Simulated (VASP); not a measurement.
Input of a VASP 6.6.1 run:

The input POSCAR:

```
BN
1.0
    2.5077748725     -0.0042205746      0.0000000000
   -1.2502410931      2.1738949154      0.0000000000
    0.0000000000      0.0000000000     30.8281993600
B N
2 2
Direct
    0.9168578436      1.0833032869      0.2375522807
    0.5831421564      0.4166967131      0.3463287235
    0.5835235456      0.4166351032      0.2375025583
    0.9164764544      0.0833648968      0.3463784459
```

The input INCAR.step1:

```
PREC     = Accurate       # precision mode
ENCUT    = 520            # plane-wave cutoff, eV
EDIFF    = 1E-6           # SCF threshold, eV
ISMEAR   = 0              # smearing method
SIGMA    = 0.02           # smearing width, eV
LREAL    = F              # projectors in reciprocal space
LASPH    = T              # aspherical terms in the spheres
NELM     = 80             # most SCF steps
ALGO     = Normal         # electronic algorithm
ISIF     = 2              # what is computed and relaxed
LWAVE    = F              # write WAVECAR
LCHARG   = T              # write CHGCAR
LDIPOL   = T            
IDIPOL   = 3            
DIPOL    = 0.5 0.5 0.292
GGA      = PE             # functional
IVDW     = 12             # dispersion correction
NBANDS   = 16             # bands
```

File KPOINTS.step1:

```
regular mesh
0
Gamma
  12 12 1
```

Contents of INCAR.step2:

```
PREC     = Accurate       # precision mode
ENCUT    = 520            # plane-wave cutoff, eV
EDIFF    = 1E-6           # SCF threshold, eV
ISMEAR   = -5             # smearing method
SIGMA    = 0.02           # smearing width, eV
LREAL    = F              # projectors in reciprocal space
LASPH    = T              # aspherical terms in the spheres
NELM     = 80             # most SCF steps
ALGO     = Normal         # electronic algorithm
ISIF     = 2              # what is computed and relaxed
LWAVE    = F              # write WAVECAR
LCHARG   = F              # write CHGCAR
LDIPOL   = T            
IDIPOL   = 3            
DIPOL    = 0.5 0.5 0.292
GGA      = PE             # functional
IVDW     = 12             # dispersion correction
LORBIT   = 11             # projections on sites
NEDOS    = 2001           # points of the DOS
ICHARG   = 11             # starting density
```

The input KPOINTS.step2:

```
regular mesh
0
Gamma
  18 18 1
```

Potentials or basis: VASP PAW PBE potentials, release 64 (B, N).

Command:

```console
$ cat potpaw_PBE.64/B/POTCAR potpaw_PBE.64/N/POTCAR > POTCAR
$ cp INCAR.step1 INCAR
$ cp KPOINTS.step1 KPOINTS
$ mpirun -np 1 vasp_std > vasp.out
$ cp INCAR.step2 INCAR
$ cp KPOINTS.step2 KPOINTS
$ mpirun -np 1 vasp_std > vasp.out
```

(1) Predict the dispersion energy per atom.

## Answers

(1) -0.105 eV.

Time and hardware: the VASP run behind this (4 atoms in its input) took 12 min (wall time) on one MPI rank of Intel Xeon 8259CL. The host was shared, so the time is rough.
